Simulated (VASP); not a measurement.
# WC (I4/mmm) in VASP: single point with PBEsol

Aim: the single point of WC with PBEsol.

All numbers are computed with VASP 6.6.1; they aren't measurements. Logs are shortened: lines on timing, memory, paths and dates and some standing lists are left out, and cuts for length are marked.

### 1 The cell of the first run

The structure is tetragonal, space group I4/mmm (No. 139). Conventional cell: a = 2.977 Å, b = 2.977 Å, c = 4.736 Å, α = 90.00°, β = 90.00°, γ = 90.00°. W (site symmetry 4/mmm) has 6 C at 2.10 to 2.37 Å within 2.8 Å. Within 2.8 Å of C (site symmetry 4/mmm) lie 6 W at 2.10 to 2.37 Å.

### 2 Single point, PBEsol (strain -0.040 along x and y, +0.080 along z)

The input, INCAR:

```
SYSTEM = WC
ALGO = Normal
EDIFF = 1E-6
ENCUT = 1300
GGA = PS
GGA_COMPAT = .FALSE.
ISIF = 2
ISMEAR = 0
LASPH = .TRUE.
LCHARG = .FALSE.
LREAL = .FALSE.
LWAVE = .FALSE.
NBANDS = 16
NELM = 120
PREC = Accurate
SIGMA = 0.15
```

The input, KPOINTS:

```
k-points
0
G
  18 18 18
  0 0 0
```

The input, POSCAR:

```
WC
1.0
    0.0000000000      2.1049766400      2.3680987200
    2.1049766400      0.0000000000      2.3680987200
    2.1049766400      2.1049766400      0.0000000000
W C
1 1
Direct
    0.0000000000      0.0000000000      0.0000000000
    0.5000000000      0.5000000000      0.5000000000
```

Potentials or basis: VASP PAW PBE potentials, release 64 (W_sv, C_h).

Run with:

```console
cat potpaw_PBE.64/W_sv/POTCAR potpaw_PBE.64/C_h/POTCAR > POTCAR
mpirun -np 1 vasp_std > vasp.out
```

OUTCAR:

```text
SYSTEM = WC
   EDIFF = 1E-6
   ENCUT = 1300
   GGA = PS
   ISIF = 2
   ISMEAR = 0
   LASPH = .TRUE.
   LREAL = .FALSE.
   NELM = 120
   PREC = Accurate

 ion  position               nearest neighbor table
   1  0.000  0.000  0.000-   2 2.10   2 2.10   2 2.10   2 2.10   2 2.37   2 2.37
   2  0.500  0.500  0.500-   1 2.10   1 2.10   1 2.10   1 2.10   1 2.37   1 2.37

  LATTYP: Found a body centered tetragonal cell.
 ALAT       =     2.9768865128
 C/A-ratio  =     1.5909902577

  Lattice vectors:

 A1 = (  -2.1049766400,   0.0000000000,   2.3680987200)
 A2 = (   2.1049766400,   0.0000000000,   2.3680987200)
 A3 = (   0.0000000000,   2.1049766400,  -2.3680987200)

Analysis of symmetry for initial positions (statically):
=====================================================================
 Subroutine PRICEL returns:
 Original cell was already a primitive cell.

 Routine SETGRP: Setting up the symmetry group for a
 body centered tetragonal supercell.

 Subroutine GETGRP returns: Found 16 space group operations
 (whereof 16 operations were pure point group operations)
 out of a pool of 16 trial point group operations.

The static configuration has the point symmetry D_4h.

Analysis of symmetry for dynamics (positions and initial velocities):
=====================================================================
 Subroutine PRICEL returns:
 Original cell was already a primitive cell.

 Routine SETGRP: Setting up the symmetry group for a
 body centered tetragonal supercell.

 Subroutine GETGRP returns: Found 16 space group operations
 (whereof 16 operations were pure point group operations)
 out of a pool of 16 trial point group operations.

The dynamic configuration has the point symmetry D_4h.

 Subroutine INISYM returns: Found 16 space group operations
 (whereof 16 operations are pure point group operations),
 and found     1 'primitive' translations

----------------------------------------------------------------------------------------

                                     Primitive cell

  volume of cell :      20.9857

  direct lattice vectors                    reciprocal lattice vectors
     0.000000000  2.104976640  2.368098720    -0.237532327  0.237532327  0.211139846
     2.104976640  0.000000000  2.368098720     0.237532327 -0.237532327  0.211139846
     2.104976640  2.104976640  0.000000000     0.237532327  0.237532327 -0.211139846

  length of vectors
     3.168409412  3.168409412  2.976886513     0.396765986  0.396765986  0.396765986

  position of ions in fractional coordinates (direct lattice)
     0.000000000  0.000000000  0.000000000
     0.500000000  0.500000000  0.500000000

  ion indices of the primitive-cell ions
   primitive index   ion index
                 1           1
                 2           2

----------------------------------------------------------------------------------------

 KPOINTS: k-points

Automatic generation of k-mesh.
 Grid dimensions read from file:
 generate k-points for:   18   18   18

 Generating k-lattice:

  Cartesian coordinates                     Fractional coordinates (reciprocal lattice)
    -0.013196240  0.013196240  0.011729991     0.055555556  0.000000000  0.000000000
     0.013196240 -0.013196240  0.011729991     0.000000000  0.055555556  0.000000000
     0.013196240  0.013196240 -0.011729991     0.000000000  0.000000000  0.055555556

  Length of vectors
     0.022042555  0.022042555  0.022042555

  Shift w.r.t. Gamma in fractional coordinates (k-lattice)
     0.000000000  0.000000000  0.000000000

 Subroutine IBZKPT returns following result:
 ===========================================

 Found    480 irreducible k-points:

 Following reciprocal coordinates:
            Coordinates               Weight
  0.000000  0.000000  0.000000      1.000000
  0.055556  0.000000  0.000000      8.000000
  0.111111  0.000000  0.000000      8.000000
  0.166667  0.000000  0.000000      8.000000
  0.222222  0.000000  0.000000      8.000000
  0.277778  0.000000  0.000000      8.000000
[... 16 lines left out ...]
 -0.277778  0.055556  0.000000      8.000000
 -0.222222  0.055556  0.000000      8.000000
 [... further k-points ...]
   k-points           NKPTS =    480   k-points in BZ     NKDIM =    480   number of bands    NBANDS=     16
   number of dos      NEDOS =    301   number of ions     NIONS =      2
   total plane-waves  NPLWV =  57600
   dimension x,y,z NGX =    40 NGY =   40 NGZ =   36
   dimension x,y,z NGXF=    80 NGYF=   80 NGZF=   72
   ions per type =               1   1
   NGX,Y,Z   is equivalent  to a cutoff of  20.99, 20.99, 20.10 a.u.
   NGXF,Y,Z  is equivalent  to a cutoff of  41.98, 41.98, 40.21 a.u.
 SYSTEM =  WC
   PREC   = accura    normal or accurate (medium, high low for compatibility)
   ISTART =      0    job   : 0-new  1-cont  2-samecut
   ICHARG =      2    charge: 1-file 2-atom 10-const
   ISPIN  =      1    spin polarized calculation?
   LNONCOLLINEAR =      F non collinear calculations
   LSORBIT =      F    spin-orbit coupling
   LASPH  =      T    aspherical Exc in radial PAW
   ENCUT  = 1300.0 eV  95.55 Ry    9.77 a.u.   9.31  9.31  8.75*2*pi/ulx,y,z
   NELM   =    120;   NELMIN=  2; NELMDL= -5     # of ELM steps
   EDIFF  = 0.1E-05   stopping-criterion for ELM
   LREAL  =      F    real-space projection
   EDIFFG = 0.1E-04   stopping-criterion for IOM
   NSW    =      0    number of steps for IOM
   IBRION =     -1    ionic relax: 0-MD 1-quasi-New 2-CG
   NFREE  =      0    steps in history (QN), initial steepest desc. (CG)
   ISIF   =      2    stress and relaxation
   ISYM   =      2    0-nonsym 1-usesym 2-fastsym
   POTIM  = 0.5000    time-step for ionic-motion
   TEBEG  =    0.0;   TEEND  =   0.0 temperature during run
   PSTRESS=    0.0 pullay stress
   NELECT =      18.0000    total number of electrons
   NUPDOWN=      -1.0000    fix difference up-down
   EMIN   =  10.00;   EMAX   =-10.00  energy-range for DOS
   EFERMI =   0.00;   METHOD = LEGACY
   ISMEAR =     0;   SIGMA  =   0.15  broadening in eV -4-tet -1-fermi 0-gaus
   EFERMI_NEDOS =   21; number of points for ismear=-14 and -15
   IALGO  =     38    algorithm
   IMIX   =      4    mixing-type and parameters
     AMIX     =   0.40;   BMIX     =  1.00
     AMIX_MAG =   1.60;   BMIX_MAG =  1.00
  volume/ion in A,a.u.               =      10.49        70.81
  Fermi-wavevector in a.u.,A,eV,Ry     =   1.555455  2.939384 32.918498  2.419441
  Thomas-Fermi vector in A             =   2.659394
   LORBIT       =      0    0 simple, 1 ext, 2 COOP (PROOUT), +10 PAW based schemes
   GGA     = PS    functional components
   LHFCALC =     F    Hartree Fock is set to
   AEXX    =    0.0000 exact exchange contribution
   IVDW    =     0    specifies the selected vdW correction
   LEPSILON=     F    determine dielectric tensor
   LRPA    =     F    only Hartree local field effects (RPA)
 non-spin polarized calculation
 Gauss-broadening in eV      SIGMA  =   0.15
  energy-cutoff  :     1300.00
  volume of cell :       20.99
 maximum number of plane-waves:      2274
 NGX is ok and might be reduce to    40

 number of electron      18.0000000 magnetization

 Free energy of the ion-electron system (eV)
  ---------------------------------------------------
  ext. energy  EPLUGINS =         0.00000000
  ---------------------------------------------------
  free energy    TOTEN  =       -22.71278162 eV

  energy without entropy =      -22.70156749  energy(sigma->0) =      -22.70717456

 E-fermi :  12.5950     XC(G=0): -13.8823

 val. band max:       12.5911696990   @ k =   0.1667   0.1667   0.0000
 cond. band min:      12.5967650685   @ k =  -0.3889   0.2778   0.0000
 fundamental gap:      0.0055953695
 Fermi energy:        12.5949878544

 k-point     1 :       0.0000    0.0000    0.0000
  band No.  band energies     occupation
      1     -62.6657      2.00000
      2     -26.6917      2.00000
      3     -26.6772      2.00000
      4     -26.6772      2.00000
      5      -3.2127      2.00000
      6       8.9195      2.00000
[... 8 lines left out ...]
     15      22.4303      0.00000
     16      35.1308      0.00000

 k-point     2 :       0.0556    0.0000    0.0000
  band No.  band energies     occupation
      1     -62.6645      2.00000
      2     -26.7027      2.00000
      3     -26.6898      2.00000
      4     -26.6775      2.00000
      5      -3.1232      2.00000
      6       8.8407      2.00000
[... 8 lines left out ...]
     15      22.6393      0.00000
     16      33.6019      0.00000

 k-point     3 :       0.1111    0.0000    0.0000
  band No.  band energies     occupation
      1     -62.6610      2.00000
      2     -26.7579      2.00000
      3     -26.7018      2.00000
      4     -26.6781      2.00000
      5      -2.8595      2.00000
      6       8.5016      2.00000
[... 8 lines left out ...]
     15      23.2195      0.00000
     16      31.7354      0.00000

 k-point     4 :       0.1667    0.0000    0.0000
  band No.  band energies     occupation
      1     -62.6556      2.00000
      2     -26.8449      2.00000
      3     -26.7169      2.00000
      4     -26.6790      2.00000
      5      -2.4363      2.00000
      6       7.7800      2.00000
[... 8 lines left out ...]
     15      24.0046      0.00000
     16      30.0535      0.00000

 k-point     5 :       0.2222    0.0000    0.0000
  band No.  band energies     occupation
      1     -62.6491      2.00000
      2     -26.9502      2.00000
      3     -26.7350      2.00000
      4     -26.6802      2.00000
      5      -1.8756      2.00000
      6       6.8534      2.00000
[... 8 lines left out ...]
     15      24.6566      0.00000
     16      28.9930      0.00000

 k-point     6 :       0.2778    0.0000    0.0000
  band No.  band energies     occupation
      1     -62.6421      2.00000
      2     -27.0603      2.00000
      3     -26.7541      2.00000
      4     -26.6814      2.00000
      5      -1.2053      2.00000
      6       5.9122      2.00000
[... 8 lines left out ...]
     15      25.0212      0.00000
     16      28.4322      0.00000

 k-point     7 :       0.3333    0.0000    0.0000
  band No.  band energies     occupation
      1     -62.6355      2.00000
      2     -27.1620      2.00000
      3     -26.7720      2.00000
      4     -26.6825      2.00000
      5      -0.4566      2.00000
      6       4.9843      2.00000
[... 8 lines left out ...]
     15      25.3788      0.00000
     16      27.3043      0.00000

 k-point     8 :       0.3889    0.0000    0.0000
  band No.  band energies     occupation
      1     -62.6301      2.00000
      2     -27.2438      2.00000
      3     -26.7865      2.00000
      4     -26.6834      2.00000
      5       0.3353      2.00000
      6       4.0858      2.00000
[... 8 lines left out ...]
     15      25.0477      0.00000
     16      26.7151      0.00000

 k-point     9 :       0.4444    0.0000    0.0000
  band No.  band energies     occupation
      1     -62.6266      2.00000
      2     -27.2966      2.00000
      3     -26.7960      2.00000
      4     -26.6840      2.00000
      5       1.1122      2.00000
      6       3.2549      2.00000
[... 8 lines left out ...]
     15      24.1951      0.00000
     16      25.8048      0.00000
[... 172 lines left out ...]
 k-point    19 :       0.5000    0.0556    0.0000
  band No.  band energies     occupation
      1     -62.6255      2.00000
      2     -27.3022      2.00000
      3     -26.8090      2.00000
      4     -26.6882      2.00000
      5       1.3770      2.00000
      6       2.9916      2.00000
[... 8 lines left out ...]
     15      24.0923      0.00000
     16      25.6999      0.00000

 k-point    20 :      -0.4444    0.0556    0.0000
  band No.  band energies     occupation
      1     -62.6254      2.00000
      2     -27.3064      2.00000
      3     -26.8082      2.00000
      4     -26.6842      2.00000
      5       1.4196      2.00000
      6       2.9680      2.00000
[... 8 lines left out ...]
     15      23.9764      0.00000
     16      25.7501      0.00000

 k-point    21 :      -0.3889    0.0556    0.0000
  band No.  band energies     occupation
      1     -62.6277      2.00000
      2     -27.2754      2.00000
      3     -26.8006      2.00000
      4     -26.6800      2.00000
      5       0.7670      2.00000
      6       3.6689      2.00000
[... 8 lines left out ...]
     15      24.4448      0.00000
     16      26.5036      0.00000

 k-point    22 :      -0.3333    0.0556    0.0000
  band No.  band energies     occupation
      1     -62.6320      2.00000
      2     -27.2125      2.00000
      3     -26.7871      2.00000
      4     -26.6762      2.00000
      5      -0.0104      2.00000
      6       4.5385      2.00000
[... 8 lines left out ...]
     15      25.1123      0.00000
     16      26.9124      0.00000

 k-point    23 :      -0.2778    0.0556    0.0000
  band No.  band energies     occupation
      1     -62.6379      2.00000
      2     -27.1242      2.00000
      3     -26.7693      2.00000
      4     -26.6731      2.00000
      5      -0.7773      2.00000
      6       5.4599      2.00000
[... 8 lines left out ...]
     15      25.1192      0.00000
     16      27.8332      0.00000

 k-point    24 :      -0.2222    0.0556    0.0000
  band No.  band energies     occupation
      1     -62.6447      2.00000
      2     -27.0206      2.00000
      3     -26.7493      2.00000
      4     -26.6713      2.00000
      5      -1.4864      2.00000
      6       6.3984      2.00000
[... 8 lines left out ...]
     15      24.8254      0.00000
     16      29.3644      0.00000

 [... further k-points ...]

------------------------ aborting loop because EDIFF is reached ----------------------------------------

  FORCE on cell =-STRESS in cart. coord.  units (eV):
  Direction    XX          YY          ZZ          XY          YZ          ZX
  --------------------------------------------------------------------------------------
  -------------------------------------------------------------------------------------
  Total        2.6441391      2.6441391     -4.1426220      0.0000000      0.0000000     -0.0000000
  in kB      201.8694106    201.8694106   -316.2725700      0.0000000      0.0000000     -0.0000000
  external PRESSURE =      29.1554171 kB  Pullay stress =       0.0000000 kB

 VOLUME and BASIS-vectors are now :
 -----------------------------------------------------------------------------
  energy-cutoff  :     1300.00
  volume of cell :       20.99
      direct lattice vectors                 reciprocal lattice vectors
     0.000000000  2.104976640  2.368098720    -0.237532327  0.237532327  0.211139846
     2.104976640  0.000000000  2.368098720     0.237532327 -0.237532327  0.211139846
     2.104976640  2.104976640  0.000000000     0.237532327  0.237532327 -0.211139846

 POSITION                                       TOTAL-FORCE (eV/Angst)
 -----------------------------------------------------------------------------------
      0.00000      0.00000      0.00000         0.000000     -0.000000      0.000000
      2.10498      2.10498      2.36810        -0.000000      0.000000     -0.000000
 -----------------------------------------------------------------------------------
    total drift:                                0.000000     -0.000000     -0.000000

  FREE ENERGIE OF THE ION-ELECTRON SYSTEM (eV)
  ---------------------------------------------------
  free  energy   TOTEN  =       -22.7127816234 eV

  energy  without entropy=      -22.7015674908  energy(sigma->0) =      -22.70717456
```

Run time: 8.6 min. Hardware: 1 thread of AMD EPYC 7R13 (Zen 3), shared host; peak memory 0.71 GiB.

What came out:

```
Free energy            : -22.7128 eV
Pressure               : 2.9 GPa
Band gap on the k mesh : zero (bands 9 and 10 overlap by 3.04 eV)
```

Levels at points of the mesh, in eV from the Fermi level:
```tsv
k point	band 6	band 7	band 8	band 9	band 10	band 11	band 12	band 13
(0.00, 0.00, 0.00)	-3.68	-2.15	-2.15	-2.08	-1.31	-0.84	-0.84	-0.26
(0.50, 0.00, 0.00)	-9.83	-6.83	-6.60	0.85	1.56	2.66	4.76	7.07
(0.50, 0.50, 0.00)	-6.30	-5.78	-1.91	-1.91	0.86	2.25	2.25	4.43
(0.50, 0.00, 0.50)	-5.72	-5.06	-2.72	-2.54	0.65	1.50	3.07	6.25
```

Caveat: the cell differs from its parent crystal (strain -0.040 along x and y, +0.080 along z); the stress differs along the axes, from -32 to 20 GPa; the PAW data sets were made with another functional, which shifts forces and pressure a little; spin-orbit coupling is left out, which moves the levels of the heavy elements.
